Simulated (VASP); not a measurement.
# Ni5C2 in VASP: single point with r2SCAN+rVV10

Aim: the single point of Ni5C2 with r2SCAN+rVV10.

All numbers are computed with VASP 6.6.1; they aren't measurements. Logs are shortened: lines on timing, memory, paths and dates and some standing lists are left out, and cuts for length are marked.

## 1. The cell of the first run

The cell holds a slab with vacuum, 7 atoms: a = 2.492 Å, b = 2.492 Å, c = 23.486 Å, α = 90.00°, β = 90.00°, γ = 120.00°.

## 2. Single point, r2SCAN+rVV10, collinear spin, ferromagnetic start

INCAR

```
SYSTEM = Ni5C2
PREC     = Accurate       ! precision mode
ENCUT    = 520            ! plane-wave cutoff, eV
EDIFF    = 1E-6           ! SCF threshold, eV
ISMEAR   = -1             ! smearing method
SIGMA    = 0.05           ! smearing width, eV
LREAL    = .False.        ! projectors in reciprocal space
LASPH    = .True.         ! aspherical terms in the spheres
NELM     = 150            ! most SCF steps
ALGO     = Normal         ! electronic algorithm
ISIF     = 2              ! what is computed and relaxed
LWAVE    = .False.        ! write WAVECAR
LCHARG   = .False.        ! write CHGCAR
ISPIN    = 2              ! spin polarisation
MAGMOM   = 1 1 1 1 1 0 0  ! initial moments
LORBIT   = 11             ! projections on sites
LMAXMIX  = 4              ! l up to which the mixer works
METAGGA  = R2SCAN         ! meta-GGA
LMIXTAU  = .True.       
LUSE_VDW = .True.       
IVDW_NL  = 2            
BPARAM   = 11.95        
CPARAM   = 0.0093       
NBANDS   = 42             ! bands
```

KPOINTS

```
regular mesh
0
Gamma
  12 12 1
  0 0 0
```

POSCAR

```
Ni5C2
1.0
    2.4920000000      0.0000000000      0.0000000000
   -1.2460000000      2.1581353062      0.0000000000
    0.0000000000      0.0000000000     23.4860000000
Ni C
5 2
Direct
    0.0000000000      0.0000000000      0.2767606234
    0.3333333333      0.6666666667      0.3633654092
    0.6666666667      0.3333333333      0.4499701950
    0.0000000000      0.0000000000      0.5365749808
    0.3333333333      0.6666666667      0.6231797667
    0.3333333333      0.6666666667      0.7232393766
    0.6666666667      0.3333333333      0.7232393766
```

Potentials or basis: VASP PAW PBE potentials, release 64 (Ni, C).

On the command line:

```console
cat potpaw_PBE.64/Ni/POTCAR potpaw_PBE.64/C/POTCAR > POTCAR
mpirun -np 1 vasp_std > vasp.out
```

OUTCAR:

```text
SYSTEM = Ni5C2
   PREC = Accurate
   ENCUT = 520
   EDIFF = 1E-6
   ISMEAR = -1
   LREAL = .False.
   LASPH = .True.
   NELM = 150
   ISIF = 2
   ISPIN = 2
   LORBIT = 11
   METAGGA = R2SCAN
   IVDW_NL = 2
   BPARAM = 11.95

 ion  position               nearest neighbor table
   1  0.000  0.000  0.277-   2 2.49   2 2.49   2 2.49
   2  0.333  0.667  0.363-   3 2.49   1 2.49   3 2.49   1 2.49   1 2.49   3 2.49
   3  0.667  0.333  0.450-   2 2.49   4 2.49   2 2.49   4 2.49   4 2.49   2 2.49
   4  0.000  0.000  0.537-   3 2.49   3 2.49   3 2.49   5 2.49   5 2.49   5 2.49
   5  0.333  0.667  0.623-   6 2.35   4 2.49   4 2.49   4 2.49
   6  0.333  0.667  0.723-   7 1.44   7 1.44   7 1.44   5 2.35
   7  0.667  0.333  0.723-   6 1.44   6 1.44   6 1.44

  LATTYP: Found a hexagonal cell.
 ALAT       =     2.4920000000
 C/A-ratio  =     9.4245585875

  Lattice vectors:

 A1 = (   2.4920000000,   0.0000000000,   0.0000000000)
 A2 = (  -1.2460000000,   2.1581353062,   0.0000000000)
 A3 = (   0.0000000000,   0.0000000000,  23.4860000000)

Analysis of symmetry for initial positions (statically):
=====================================================================
 Subroutine PRICEL returns:
 Original cell was already a primitive cell.

 Routine SETGRP: Setting up the symmetry group for a
 hexagonal supercell.

 Subroutine GETGRP returns: Found  6 space group operations
 (whereof  6 operations were pure point group operations)
 out of a pool of 24 trial point group operations.

The static configuration has the point symmetry C_3v.

Analysis of symmetry for dynamics (positions and initial velocities):
=====================================================================
 Subroutine PRICEL returns:
 Original cell was already a primitive cell.

 Routine SETGRP: Setting up the symmetry group for a
 hexagonal supercell.

 Subroutine GETGRP returns: Found  6 space group operations
 (whereof  6 operations were pure point group operations)
 out of a pool of 24 trial point group operations.

The dynamic configuration has the point symmetry C_3v.

Analysis of structural, dynamic, and magnetic symmetry:
=====================================================================
 Subroutine PRICEL returns:
 Original cell was already a primitive cell.

 Routine SETGRP: Setting up the symmetry group for a
 hexagonal supercell.

 Subroutine GETGRP returns: Found  6 space group operations
 (whereof  6 operations were pure point group operations)
 out of a pool of 24 trial point group operations.

The overall configuration has the point symmetry C_3v.

 Subroutine INISYM returns: Found  6 space group operations
 (whereof  6 operations are pure point group operations),
 and found     1 'primitive' translations

----------------------------------------------------------------------------------------

                                     Primitive cell

  volume of cell :     126.3094

  direct lattice vectors                    reciprocal lattice vectors
     2.492000000  0.000000000  0.000000000     0.401284109  0.231681488  0.000000000
    -1.246000000  2.158135306  0.000000000     0.000000000  0.463362977  0.000000000
     0.000000000  0.000000000 23.486000000     0.000000000  0.000000000  0.042578557

  length of vectors
     2.492000000  2.492000000 23.486000000     0.463362977  0.463362977  0.042578557

  position of ions in fractional coordinates (direct lattice)
     0.000000000  0.000000000  0.276760623
     0.333333333  0.666666667  0.363365409
     0.666666667  0.333333333  0.449970195
     0.000000000  0.000000000  0.536574981
     0.333333333  0.666666667  0.623179767
     0.333333333  0.666666667  0.723239377
     0.666666667  0.333333333  0.723239377

  ion indices of the primitive-cell ions
   primitive index   ion index
                 1           1
                 2           2
                 3           3
                 4           4
                 5           5
                 6           6
                 7           7

----------------------------------------------------------------------------------------

 KPOINTS: regular mesh

Automatic generation of k-mesh.
 Grid dimensions read from file:
 generate k-points for:   12   12    1

 Generating k-lattice:

  Cartesian coordinates                     Fractional coordinates (reciprocal lattice)
     0.033440342  0.019306791  0.000000000     0.083333333 -0.000000000  0.000000000
     0.000000000  0.038613581  0.000000000     0.000000000  0.083333333  0.000000000
     0.000000000  0.000000000  0.042578557     0.000000000  0.000000000  1.000000000

  Length of vectors
     0.038613581  0.038613581  0.042578557

  Shift w.r.t. Gamma in fractional coordinates (k-lattice)
     0.000000000  0.000000000  0.000000000

 Subroutine IBZKPT returns following result:
 ===========================================

 Found     19 irreducible k-points:

 Following reciprocal coordinates:
            Coordinates               Weight
  0.000000  0.000000  0.000000      1.000000
  0.083333  0.000000  0.000000      6.000000
  0.166667  0.000000  0.000000      6.000000
  0.250000  0.000000  0.000000      6.000000
  0.333333 -0.000000  0.000000      6.000000
  0.416667 -0.000000  0.000000      6.000000
[... 11 lines left out ...]
  0.333333  0.250000  0.000000     12.000000
  0.333333  0.333333  0.000000      2.000000
   k-points           NKPTS =     19   k-points in BZ     NKDIM =     19   number of bands    NBANDS=     42
   number of dos      NEDOS =    301   number of ions     NIONS =      7
   total plane-waves  NPLWV =  72000
   dimension x,y,z NGX =    20 NGY =   20 NGZ =  180
   dimension x,y,z NGXF=    40 NGYF=   40 NGZF=  360
   ions per type =               5   2
   NGX,Y,Z   is equivalent  to a cutoff of  13.34, 13.34, 12.74 a.u.
   NGXF,Y,Z  is equivalent  to a cutoff of  26.68, 26.68, 25.48 a.u.
 SYSTEM =  Ni5C2
   PREC   = accura    normal or accurate (medium, high low for compatibility)
   ISTART =      0    job   : 0-new  1-cont  2-samecut
   ICHARG =      2    charge: 1-file 2-atom 10-const
   ISPIN  =      2    spin polarized calculation?
   LNONCOLLINEAR =      F non collinear calculations
   LSORBIT =      F    spin-orbit coupling
   LASPH  =      T    aspherical Exc in radial PAW
   ENCUT  =  520.0 eV  38.22 Ry    6.18 a.u.   4.63  4.63 43.67*2*pi/ulx,y,z
   NELM   =    150;   NELMIN=  2; NELMDL= -5     # of ELM steps
   EDIFF  = 0.1E-05   stopping-criterion for ELM
   LREAL  =      F    real-space projection
[... 7 lines left out ...]
   TEBEG  =    0.0;   TEEND  =   0.0 temperature during run
   PSTRESS=    0.0 pullay stress
   NELECT =      58.0000    total number of electrons
   NUPDOWN=      -1.0000    fix difference up-down
   EMIN   =  10.00;   EMAX   =-10.00  energy-range for DOS
   EFERMI =   0.00;   METHOD = LEGACY
   ISMEAR =    -1;   SIGMA  =   0.05  broadening in eV -4-tet -1-fermi 0-gaus
   EFERMI_NEDOS =   21; number of points for ismear=-14 and -15
   IALGO  =     38    algorithm
   IMIX   =      4    mixing-type and parameters
     AMIX     =   0.40;   BMIX     =  1.00
     AMIX_MAG =   1.60;   BMIX_MAG =  1.00
  volume/ion in A,a.u.               =      18.04       121.77
  Fermi-wavevector in a.u.,A,eV,Ry     =   1.263006  2.386736 21.703814  1.595185
  Thomas-Fermi vector in A             =   2.396385
   LORBIT       =     11    0 simple, 1 ext, 2 COOP (PROOUT), +10 PAW based schemes
   METAGGA = R2SCAN    functional components
   LHFCALC =     F    Hartree Fock is set to
   AEXX    =    0.0000 exact exchange contribution
   IVDW_NL    =     2    kernel type
   BPARAM     =11.9500
   IVDW    =     0    specifies the selected vdW correction
   LEPSILON=     F    determine dielectric tensor
   LRPA    =     F    only Hartree local field effects (RPA)
 spin polarized calculation
  energy-cutoff  :      520.00
  volume of cell :      126.31
 maximum number of plane-waves:      3438
 NGX is ok and might be reduce to    20
   NGX =  9   NGY =  9   NGZ = 87

 number of electron      58.0000007 magnetization       3.7238373

 Free energy of the ion-electron system (eV)
  ---------------------------------------------------
  ext. energy  EPLUGINS =         0.00000000
  ---------------------------------------------------
  free energy    TOTEN  =       -76.66113797 eV

  energy without entropy =      -76.62770731  energy(sigma->0) =      -76.64442264

 E-fermi :   3.0251     XC(G=0):  -8.2727

 val. band max:        3.0206234343   @ k =   0.0000   0.0000   0.0000
 cond. band min:       3.0276288742   @ k =   0.0833   0.0000   0.0000
 fundamental gap:      0.0070054399
 Fermi energy:         3.0251421223

 spin component 1

 k-point     1 :       0.0000    0.0000    0.0000
  band No.  band energies     occupation
      1     -18.6138      1.00000
      2      -6.8304      1.00000
      3      -5.9770      1.00000
      4      -4.9685      1.00000
      5      -3.5646      1.00000
      6      -2.5264      1.00000
[... 33 lines left out ...]
     40      10.3940      0.00000
     41      10.3965      0.00000

 k-point     2 :       0.0833    0.0000    0.0000
  band No.  band energies     occupation
      1     -18.4431      1.00000
      2      -6.6196      1.00000
      3      -5.7361      1.00000
      4      -4.7382      1.00000
      5      -3.3517      1.00000
      6      -2.3398      1.00000
[... 741 lines left out ...]
  band No.  band energies     occupation
      1     -11.4986      1.00000
      2     -11.4522      1.00000
      3      -8.9142      1.00000
      4      -1.2810      1.00000
      5      -1.0935      1.00000
      6      -1.0240      1.00000
[... 33 lines left out ...]
     40      11.2099      0.00000
     41      12.4601      0.00000
 Fermi energy:         3.0251421223

 spin component 2

 k-point     1 :       0.0000    0.0000    0.0000
  band No.  band energies     occupation
      1     -18.6171      1.00000
      2      -6.9145      1.00000
      3      -6.2220      1.00000
      4      -5.2008      1.00000
      5      -3.6955      1.00000
      6      -2.3584      1.00000
[... 33 lines left out ...]
     40      10.3996      0.00000
     41      10.5462      0.00000

 k-point     2 :       0.0833    0.0000    0.0000
  band No.  band energies     occupation
      1     -18.4463      1.00000
      2      -6.6991      1.00000
      3      -5.9804      1.00000
      4      -4.9680      1.00000
      5      -3.4760      1.00000
      6      -2.1574      1.00000
[... 741 lines left out ...]
  band No.  band energies     occupation
      1     -11.5346      1.00000
      2     -11.4170      1.00000
      3      -8.9111      1.00000
      4      -0.3948      1.00000
      5      -0.3898      1.00000
      6      -0.3894      1.00000
[... 33 lines left out ...]
     40      11.4730      0.00000
     41      12.8748      0.00000
 [bands above 41 left out]

------------------------ aborting loop because EDIFF is reached ----------------------------------------

  FORCE on cell =-STRESS in cart. coord.  units (eV):
  Direction    XX          YY          ZZ          XY          YZ          ZX
  --------------------------------------------------------------------------------------
  -------------------------------------------------------------------------------------
  Total       -4.3115150     -4.3115150     -3.3182175      0.0000000     -0.0000000      0.0000000
  in kB      -54.6895961    -54.6895961    -42.0900718      0.0000000     -0.0000000      0.0000000
  external PRESSURE =     -50.4897547 kB  Pullay stress =       0.0000000 kB

 VOLUME and BASIS-vectors are now :
 -----------------------------------------------------------------------------
  energy-cutoff  :      520.00
  volume of cell :      126.31
      direct lattice vectors                 reciprocal lattice vectors
     2.492000000  0.000000000  0.000000000     0.401284109  0.231681488  0.000000000
    -1.246000000  2.158135306  0.000000000     0.000000000  0.463362977  0.000000000
     0.000000000  0.000000000 23.486000000     0.000000000  0.000000000  0.042578557

 POSITION                                       TOTAL-FORCE (eV/Angst)
 -----------------------------------------------------------------------------------
      0.00000      0.00000      6.50000        -0.000000      0.000000      0.430505
     -0.00000      1.43876      8.53400        -0.000000     -0.000000     -0.176308
      1.24600      0.71938     10.56800         0.000000     -0.000000      0.004714
      0.00000      0.00000     12.60200        -0.000000     -0.000000      0.167696
     -0.00000      1.43876     14.63600         0.000000     -0.000000     -0.191353
     -0.00000      1.43876     16.98600        -0.000000     -0.000000     -0.162725
      1.24600      0.71938     16.98600        -0.000000     -0.000000     -0.072530
 -----------------------------------------------------------------------------------
    total drift:                                0.000002     -0.000002      0.026050

  FREE ENERGIE OF THE ION-ELECTRON SYSTEM (eV)
  ---------------------------------------------------
  free  energy   TOTEN  =       -76.6611379749 eV

  energy  without entropy=      -76.6277073123  energy(sigma->0) =      -76.64442264

 total charge

# of ion       s       p       d       tot
------------------------------------------
    1        0.504   0.400   8.294   9.198
    2        0.509   0.517   8.288   9.314
    3        0.512   0.514   8.322   9.347
    4        0.508   0.524   8.277   9.309
    5        0.485   0.441   8.359   9.285
    6        0.864   1.765   0.000   2.629
    7        0.869   1.734   0.000   2.603
--------------------------------------------------
tot          4.251   5.895  41.540  51.686

 magnetization (x)

# of ion       s       p       d       tot
------------------------------------------
    1       -0.007  -0.039   0.855   0.809
    2       -0.007  -0.045   0.880   0.828
    3       -0.013  -0.047   0.740   0.680
    4       -0.008  -0.040   0.888   0.840
    5       -0.010  -0.042   0.751   0.700
    6       -0.003  -0.032   0.000  -0.035
    7        0.004   0.030   0.000   0.034
--------------------------------------------------
tot         -0.043  -0.215   4.114   3.855
```

Run time: 42 min. Hardware: 1 thread of AMD EPYC 9R14 (Zen 4), shared host; peak memory 0.69 GiB.

Results:

| Item | Value |
| --- | --- |
| Free energy | -76.6611 eV |
| Largest force | 0.431 eV/Å |
| Net moment | 3.72 μB per cell |
| Site moments | Ni +0.81, +0.83, +0.68, +0.84, +0.70; C -0.04, +0.03 μB |
| Valence electrons inside the program's atomic spheres | Ni 9.20, 9.31, 9.35, 9.29 (each value once); C 2.63, 2.60 |

Forces on the atoms (eV/Å):
```
Ni   0.000  0.000  0.431
Ni   0.000  0.000 -0.176
Ni   0.000  0.000  0.005
Ni   0.000  0.000  0.168
Ni   0.000  0.000 -0.191
C    0.000  0.000 -0.163
C    0.000  0.000 -0.073
```

Caveat: the PAW data sets were made with another functional, which shifts forces and pressure a little.
